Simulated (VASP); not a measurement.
# HfS2 in VASP: single point with PBE+D4

Aim: the single point of HfS2 with PBE+D4.

Everything below comes from runs of VASP 6.6.1. Logs are shortened: lines on timing, memory, paths and dates and some standing lists are left out, and cuts for length are marked.

## Step 1: The cell of the first run

The cell holds a slab with vacuum, 3 atoms: a = 3.625 Å, b = 3.625 Å, c = 31.235 Å, α = 90.00°, β = 90.00°, γ = 120.00°.

## Step 2: Single point, PBE+D4

INCAR

```
SYSTEM = HfS2
  PREC = Accurate
  ENCUT = 400
  EDIFF = 1E-6
  ISMEAR = 0
  SIGMA = 0.04
  LREAL = .FALSE.
  LASPH = .TRUE.
  NELM = 120
  ALGO = Normal
  ISIF = 2
  LWAVE = .FALSE.
  LCHARG = .FALSE.
  LDIPOL = .TRUE.
  IDIPOL = 3
  DIPOL = 0.5 0.5 0.724
  GGA = PE
  IVDW = 13
  NBANDS = 18
  GGA_COMPAT = .FALSE.
  NELMDL = -8
```

KPOINTS

```
regular mesh
0
G
  12 12 1
  0 0 0
```

POSCAR

```
HfS2
1.0
    3.6250886865      0.0000000000      0.0000000000
   -1.8125443433      3.1394188934      0.0000000000
    0.0000000000      0.0000000000     31.2347059349
S Hf
2 1
Direct
    0.6666666667      0.3333333333      0.6773672472
    0.0000000000      1.0000000000      0.7710177159
    0.3333333333      0.6666666667      0.7250181363
```

Potentials or basis: VASP PAW PBE potentials, release 64 (S, Hf_pv).

On the command line:

```
$ cat potpaw_PBE.64/S/POTCAR potpaw_PBE.64/Hf_pv/POTCAR > POTCAR
$ mpirun -np 1 vasp_std > vasp.out
```

OUTCAR:

```text
SYSTEM = HfS2
   PREC = Accurate
   ENCUT = 400
   EDIFF = 1E-6
   ISMEAR = 0
   LREAL = .FALSE.
   LASPH = .TRUE.
   NELM = 120
   ISIF = 2
   GGA = PE
   IVDW = 13
   NELMDL = -8

 ion  position               nearest neighbor table
   1  0.667  0.333  0.677-   3 2.57   3 2.57   3 2.57
   2  0.000  0.000  0.771-   3 2.54   3 2.54   3 2.54
   3  0.333  0.667  0.725-   2 2.54   2 2.54   2 2.54   1 2.57   1 2.57   1 2.57

  LATTYP: Found a hexagonal cell.
 ALAT       =     3.6250886865
 C/A-ratio  =     8.6162598039

  Lattice vectors:

 A1 = (   3.6250886865,   0.0000000000,   0.0000000000)
 A2 = (  -1.8125443433,   3.1394188934,   0.0000000000)
 A3 = (   0.0000000000,   0.0000000000,  31.2347059349)

Analysis of symmetry for initial positions (statically):
=====================================================================
 Subroutine PRICEL returns:
 Original cell was already a primitive cell.

 Routine SETGRP: Setting up the symmetry group for a
 hexagonal supercell.

 Subroutine GETGRP returns: Found  6 space group operations
 (whereof  6 operations were pure point group operations)
 out of a pool of 24 trial point group operations.

The static configuration has the point symmetry C_3v.

Analysis of symmetry for dynamics (positions and initial velocities):
=====================================================================
 Subroutine PRICEL returns:
 Original cell was already a primitive cell.

 Routine SETGRP: Setting up the symmetry group for a
 hexagonal supercell.

 Subroutine GETGRP returns: Found  6 space group operations
 (whereof  6 operations were pure point group operations)
 out of a pool of 24 trial point group operations.

The dynamic configuration has the point symmetry C_3v.

 Subroutine INISYM returns: Found  6 space group operations
 (whereof  6 operations are pure point group operations),
 and found     1 'primitive' translations

----------------------------------------------------------------------------------------

                                     Primitive cell

  volume of cell :     355.4719

  direct lattice vectors                    reciprocal lattice vectors
     3.625088686  0.000000000  0.000000000     0.275855320  0.159265143  0.000000000
    -1.812544343  3.139418893  0.000000000     0.000000000  0.318530287  0.000000000
     0.000000000  0.000000000 31.234705935     0.000000000  0.000000000  0.032015669

  length of vectors
     3.625088686  3.625088686 31.234705935     0.318530287  0.318530287  0.032015669

  position of ions in fractional coordinates (direct lattice)
     0.666666667  0.333333333  0.677367247
     0.000000000  0.000000000  0.771017716
     0.333333333  0.666666667  0.725018136

  ion indices of the primitive-cell ions
   primitive index   ion index
                 1           1
                 2           2
                 3           3

----------------------------------------------------------------------------------------

 KPOINTS: regular mesh

Automatic generation of k-mesh.
 Grid dimensions read from file:
 generate k-points for:   12   12    1

 Generating k-lattice:

  Cartesian coordinates                     Fractional coordinates (reciprocal lattice)
     0.022987943  0.013272095  0.000000000     0.083333333 -0.000000000  0.000000000
     0.000000000  0.026544191  0.000000000     0.000000000  0.083333333  0.000000000
     0.000000000  0.000000000  0.032015669     0.000000000  0.000000000  1.000000000

  Length of vectors
     0.026544191  0.026544191  0.032015669

  Shift w.r.t. Gamma in fractional coordinates (k-lattice)
     0.000000000  0.000000000  0.000000000

 Subroutine IBZKPT returns following result:
 ===========================================

 Found     19 irreducible k-points:

 Following reciprocal coordinates:
            Coordinates               Weight
  0.000000  0.000000  0.000000      1.000000
  0.083333 -0.000000  0.000000      6.000000
  0.166667 -0.000000  0.000000      6.000000
  0.250000 -0.000000  0.000000      6.000000
  0.333333 -0.000000  0.000000      6.000000
  0.416667 -0.000000  0.000000      6.000000
[... 11 lines left out ...]
  0.333333  0.250000  0.000000     12.000000
  0.333333  0.333333  0.000000      2.000000
   k-points           NKPTS =     19   k-points in BZ     NKDIM =     19   number of bands    NBANDS=     18
   number of dos      NEDOS =    301   number of ions     NIONS =      3
   total plane-waves  NPLWV = 120960
   dimension x,y,z NGX =    24 NGY =   24 NGZ =  210
   dimension x,y,z NGXF=    48 NGYF=   48 NGZF=  420
   ions per type =               2   1
   NGX,Y,Z   is equivalent  to a cutoff of  11.01, 11.01, 11.18 a.u.
   NGXF,Y,Z  is equivalent  to a cutoff of  22.01, 22.01, 22.35 a.u.
 SYSTEM =  HfS2
   PREC   = accura    normal or accurate (medium, high low for compatibility)
   ISTART =      0    job   : 0-new  1-cont  2-samecut
   ICHARG =      2    charge: 1-file 2-atom 10-const
   ISPIN  =      1    spin polarized calculation?
   LNONCOLLINEAR =      F non collinear calculations
   LSORBIT =      F    spin-orbit coupling
   LASPH  =      T    aspherical Exc in radial PAW
   ENCUT  =  400.0 eV  29.40 Ry    5.42 a.u.   5.91  5.91 50.94*2*pi/ulx,y,z
   NELM   =    120;   NELMIN=  2; NELMDL= -8     # of ELM steps
   EDIFF  = 0.1E-05   stopping-criterion for ELM
   LREAL  =      F    real-space projection
   EDIFFG = 0.1E-04   stopping-criterion for IOM
   NSW    =      0    number of steps for IOM
   IBRION =     -1    ionic relax: 0-MD 1-quasi-New 2-CG
   NFREE  =      0    steps in history (QN), initial steepest desc. (CG)
   ISIF   =      2    stress and relaxation
   ISYM   =      2    0-nonsym 1-usesym 2-fastsym
   POTIM  = 0.5000    time-step for ionic-motion
   TEBEG  =    0.0;   TEEND  =   0.0 temperature during run
   PSTRESS=    0.0 pullay stress
   NELECT =      22.0000    total number of electrons
   NUPDOWN=      -1.0000    fix difference up-down
   EMIN   =  10.00;   EMAX   =-10.00  energy-range for DOS
   EFERMI =   0.00;   METHOD = LEGACY
   ISMEAR =     0;   SIGMA  =   0.04  broadening in eV -4-tet -1-fermi 0-gaus
   EFERMI_NEDOS =   21; number of points for ismear=-14 and -15
   IALGO  =     38    algorithm
   IMIX   =      4    mixing-type and parameters
     AMIX     =   0.40;   BMIX     =  1.00
     AMIX_MAG =   1.60;   BMIX_MAG =  1.00
  volume/ion in A,a.u.               =     118.49       799.61
  Fermi-wavevector in a.u.,A,eV,Ry     =   0.647561  1.223713  5.705401  0.419335
  Thomas-Fermi vector in A             =   1.715909
   LORBIT       =      0    0 simple, 1 ext, 2 COOP (PROOUT), +10 PAW based schemes
   GGA     = PE    functional components
   LHFCALC =     F    Hartree Fock is set to
   AEXX    =    0.0000 exact exchange contribution
   IVDW    =    13    specifies the selected vdW correction
   LEPSILON=     F    determine dielectric tensor
   LRPA    =     F    only Hartree local field effects (RPA)
 non-spin polarized calculation
 Gauss-broadening in eV      SIGMA  =   0.04
  energy-cutoff  :      400.00
  volume of cell :      355.47
 maximum number of plane-waves:      6492
 NGX is ok and might be reduce to    24
   NGX = 11   NGY = 11   NGZ =101

 number of electron      22.0000007 magnetization

 dipolmoment           0.000000      0.000000     -0.010652 electrons x Angstroem

 Free energy of the ion-electron system (eV)
  ---------------------------------------------------
  ext. energy  EPLUGINS =         0.00000000
  ---------------------------------------------------
  free energy    TOTEN  =       -22.91373267 eV

  energy without entropy =      -22.91373267  energy(sigma->0) =      -22.91373267

 E-fermi :  -4.3649     XC(G=0):  -2.1562

 val. band max:       -4.5482182932   @ k =   0.0000   0.0000   0.0000
 cond. band min:      -3.3355429622   @ k =   0.5000  -0.0000   0.0000
 fundamental gap:      1.2126753310
 Fermi energy:        -4.3648629636

 k-point     1 :       0.0000    0.0000    0.0000
  band No.  band energies     occupation
      1     -35.2340      2.00000
      2     -35.1257      2.00000
      3     -35.1257      2.00000
      4     -17.3737      2.00000
      5     -16.0015      2.00000
      6      -8.6503      2.00000
[... 10 lines left out ...]
     17       1.1087      0.00000
     18       1.4041      0.00000

 k-point     2 :       0.0833   -0.0000    0.0000
  band No.  band energies     occupation
      1     -35.2315      2.00000
      2     -35.1388      2.00000
      3     -35.1287      2.00000
      4     -17.2944      2.00000
      5     -16.0048      2.00000
      6      -8.5609      2.00000
[... 10 lines left out ...]
     17       1.0691      0.00000
     18       1.5665      0.00000

 k-point     3 :       0.1667   -0.0000    0.0000
  band No.  band energies     occupation
      1     -35.2247      2.00000
      2     -35.1743      2.00000
      3     -35.1367      2.00000
      4     -17.0716      2.00000
      5     -16.0123      2.00000
      6      -8.3210      2.00000
[... 10 lines left out ...]
     17       1.5709      0.00000
     18       1.9667      0.00000

 k-point     4 :       0.2500   -0.0000    0.0000
  band No.  band energies     occupation
      1     -35.2238      2.00000
      2     -35.2139      2.00000
      3     -35.1477      2.00000
      4     -16.7553      2.00000
      5     -16.0131      2.00000
      6      -8.1622      2.00000
[... 270 lines left out ...]
      4     -16.1212      2.00000
      5     -15.9216      2.00000
      6      -8.5179      2.00000
[... 10 lines left out ...]
     17       3.2652      0.00000
     18       3.5113      0.00000

 k-point    18 :       0.3333    0.2500    0.0000
  band No.  band energies     occupation
      1     -35.2821      2.00000
      2     -35.2267      2.00000
      3     -35.1928      2.00000
      4     -16.0643      2.00000
      5     -15.8287      2.00000
      6      -8.5934      2.00000
[... 10 lines left out ...]
     17       3.2460      0.00000
     18       3.7268      0.00000

 k-point    19 :       0.3333    0.3333    0.0000
  band No.  band energies     occupation
      1     -35.2597      2.00000
      2     -35.2569      2.00000
      3     -35.1916      2.00000
      4     -16.0198      2.00000
      5     -15.8201      2.00000
      6      -8.2744      2.00000
[... 10 lines left out ...]
     17       3.3354      0.00000
     18       4.5977      0.00000

------------------------ aborting loop because EDIFF is reached ----------------------------------------

 vacuum level on the upper side and lower side of the slab       (xc-potential included)        -0.090         0.076

  DFT-D4 for vdW energy calculation

  Edisp (eV):   -0.58530

  FORCE on cell =-STRESS in cart. coord.  units (eV):
  Direction    XX          YY          ZZ          XY          YZ          ZX
  --------------------------------------------------------------------------------------
  -------------------------------------------------------------------------------------
  Total      -0.47813    -0.47813    -0.62607     0.00000    -0.00000     0.00000
  in kB      -2.15501    -2.15501    -2.82183     0.00000    -0.00000     0.00000
  external pressure =       -2.38 kB  Pullay stress =        0.00 kB

 VOLUME and BASIS-vectors are now :
 -----------------------------------------------------------------------------
  energy-cutoff  :      400.00
  volume of cell :      355.47
      direct lattice vectors                 reciprocal lattice vectors
     3.625088686  0.000000000  0.000000000     0.275855320  0.159265143  0.000000000
    -1.812544343  3.139418893  0.000000000     0.000000000  0.318530287  0.000000000
     0.000000000  0.000000000 31.234705935     0.000000000  0.000000000  0.032015669

 POSITION                                       TOTAL-FORCE (eV/Angst)
 -----------------------------------------------------------------------------------
      1.81254      1.04647     21.15737        -0.000000      0.000000      0.430265
      0.00000      0.00000     24.08251         0.000000     -0.000000      0.022231
     -0.00000      2.09295     22.64573        -0.000000      0.000000     -0.452496
 -----------------------------------------------------------------------------------
    total drift:                               -0.000000      0.000000      0.000085

  FREE ENERGIE OF THE ION-ELECTRON SYSTEM (eV)
  ---------------------------------------------------
  free  energy   TOTEN  =       -23.4990353086 eV

  energy  without entropy=      -23.4990353086  energy(sigma->0) =      -23.49903531

 vacuum level on the upper side and lower side of the slab         1.706         1.875
```

It took 1.7 min on 1 thread of Intel Xeon 8481C, shared host; peak memory 0.35 GiB.

Results:

```
Free energy                : -23.4990 eV
Largest force              : 0.452 eV/Å
Band gap on the k mesh     : 1.21 eV (least direct gap 2.07 eV)
Dispersion energy per atom : -0.195 eV
```

Forces in eV/Å, atoms in the order of the input:
```
S    0.000  0.000  0.430
S    0.000  0.000  0.022
Hf   0.000  0.000 -0.452
```

Levels at points of the mesh, in eV from the valence-band top:
```tsv
k point	band 9	band 10	band 11	band 12	band 13	band 14
(0.00, 0.00, 0.00)	-0.93	0.00	0.00	2.07	2.07	2.74
(0.50, 0.00, 0.00)	-2.32	-1.32	-1.03	1.21	4.14	4.24
```

Caveat: spin-orbit coupling is left out, which moves the levels of the heavy elements.
